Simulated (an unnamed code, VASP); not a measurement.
## Li: VASP beside the unnamed code

File INCAR:

```
SYSTEM = Li
  ALGO = Normal
  EDIFF = 1E-6
  ENCUT = 520
  GGA = CA
  GGA_COMPAT = .False.
  ISIF = 2
  ISMEAR = -1
  LASPH = .True.
  LCHARG = .False.
  LORBIT = 11
  LORBMOM = .True.
  LREAL = .False.
  LSORBIT = .True.
  LWAVE = .False.
  MAGMOM = 0 0 0
  NBANDS = 14
  NELM = 150
  PREC = Accurate
  SIGMA = 0.1
```

KPOINTS

```
k-points
0
Gamma
  12 12 12
  0 0 0
```

The input POSCAR:

```
Li
1.0
    2.6709025641      0.0000000000      0.0000000000
    0.0000000000      2.6709025641      0.0000000000
    0.0000000000      0.0000000000      2.6709025641
Li
1
Direct
    0.0000000000      0.0000000000      0.0000000000
```

Input for the unnamed code:

```yaml
crystal:
  lattice:
    - [2.6709025641, 0.0, 0.0]
    - [0.0, 2.6709025641, 0.0]
    - [0.0, 0.0, 2.6709025641]
  atoms:
    - { symbol: Li, position: [0.0, 0.0, 0.0] }
hamiltonian:
  xc: lda
  pseudopotentials:
    kind: paw_fr
    paw:
      Li: "pseudopotentials/Li.paw"
basis:
  ecutwfc: 420
  fft_grid_basis: typed
kpoints:
  mp_grid: { grid: [12, 12, 12], shift: [0, 0, 0] }
magnetization:
  noncollinear: true
  spin_orbit: true
scf:
  occupations: { method: fermi_dirac, width: 0.1 }
output:
  write_density: true
  write_potential: true
  elf: true
  volumetric_format: npy
```

Alike in both runs: task single point; functional LDA; k mesh 12 × 12 × 12; occupations fermi-dirac, width 0.1 eV; non-collinear spin, spin-orbit coupling.

```csv
,VASP,unnamed code
version,VASP 6.6.1,unnamed code
potentials or method,"VASP PAW LDA potentials, release 64 (Li_sv), cutoff 520 eV","plane waves (420 eV) with PAW, fully relativistic with spin-orbit coupling"
valence electrons in the cell,3,3
```

```tsv
	VASP	unnamed code	unnamed code less VASP
net moment per atom (μB)	0.00	0.00	0.000
```

LDA's correlation is that of Perdew and Zunger in VASP and of Perdew and Wang (1992) in the unnamed code.

Noted on VASP's run: the cutoff is short for stress, so the pressure is rough.
